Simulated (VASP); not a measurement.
Set up this calculation in VASP 6.6.1, as the native input.

- Task: single point
- Functional: r2SCAN
- Potentials or basis: VASP PAW PBE potentials, release 64 (Ti_sv, Al)
- Cutoff: 520 eV
- k mesh: 10 × 10 × 6
- Occupations: gaussian, width 0.15 eV
- Spin: no spin polarisation
- Dipole correction: no
- Further INCAR settings: ALGO = Normal; EDIFF = 1e-06; NBANDS = 36

Ti3Al5:

```
CELL_PARAMETERS angstrom
3.89829 0.00000 0.00000
0.00000 3.89829 0.00000
0.00000 0.00000 8.32493
ATOMIC_POSITIONS crystal
Ti 0.00000 0.00000 0.50164
Ti 0.50000 0.50000 0.01354
Ti 0.50000 0.50000 0.48198
Al 0.00000 0.50000 0.25310
Al 0.00000 0.50000 0.75044
Al 0.50000 0.00000 0.25310
Al 0.50000 0.00000 0.75044
Al 0.00000 0.00000 0.99795
```

This cell differs from its parent crystal: atoms displaced along a vibrational mode.

These files were run (other wordings do the same):

POSCAR

```
Ti3Al5
1.0
    3.8982868572      0.0000000000      0.0000000000
    0.0000000000      3.8982868572      0.0000000000
    0.0000000000      0.0000000000      8.3249319435
Ti Al
3 5
Direct
    0.0000000000      0.0000000000      0.5016440545
    0.5000000000      0.5000000000      0.0135397043
    0.5000000000      0.5000000000      0.4819818347
    0.0000000000      0.5000000000      0.2531015153
    0.0000000000      0.5000000000      0.7504398709
    0.5000000000      0.0000000000      0.2531015153
    0.5000000000      0.0000000000      0.7504398709
    0.0000000000      0.0000000000     -0.0020543514
```

INCAR.step1

```
ALGO = Normal ; EDIFF = 1E-4
ENCUT = 520 ; GGA = PE
ISMEAR = 0 ; LASPH = T
LCHARG = F ; LREAL = F
LWAVE = T ; NBANDS = 36
NELM = 60 ; PREC = Accurate
SIGMA = 0.15
```

INCAR.step2

```
ALGO = Normal ; EDIFF = 1E-6
ENCUT = 520 ; ISIF = 2
ISMEAR = 0 ; ISTART = 1
LASPH = T ; LCHARG = F
LMIXTAU = T ; LREAL = F
LWAVE = F ; METAGGA = R2SCAN
NBANDS = 36 ; NELM = 60
PREC = Accurate ; SIGMA = 0.15
```

KPOINTS

```
k-points
0
Gamma
  10 10 6
```

Potentials or basis: VASP PAW PBE potentials, release 64 (Ti_sv, Al).

The run is started by

```console
$ cat potpaw_PBE.64/Ti_sv/POTCAR potpaw_PBE.64/Al/POTCAR > POTCAR
$ cp INCAR.step1 INCAR
$ mpirun -np 1 vasp_std > vasp.out
$ cp INCAR.step2 INCAR
$ mpirun -np 1 vasp_std > vasp.out
```

It gave:

```yaml
Pressure: 0.3 GPa
Largest_force: 0.650 eV/Å
Band_gap_on_the_k_mesh: zero (an odd number of electrons rules out a gap without spin polarisation)
```

Caveat: the cell differs from its parent crystal (atoms displaced along a vibrational mode); the PAW data sets were made with another functional, which shifts forces and pressure a little.

Run time: 13 min on 1 thread of Intel(R) Xeon(R) 6975P-C (Granite Rapids), with other jobs on the host, peak memory 0.44 GiB.
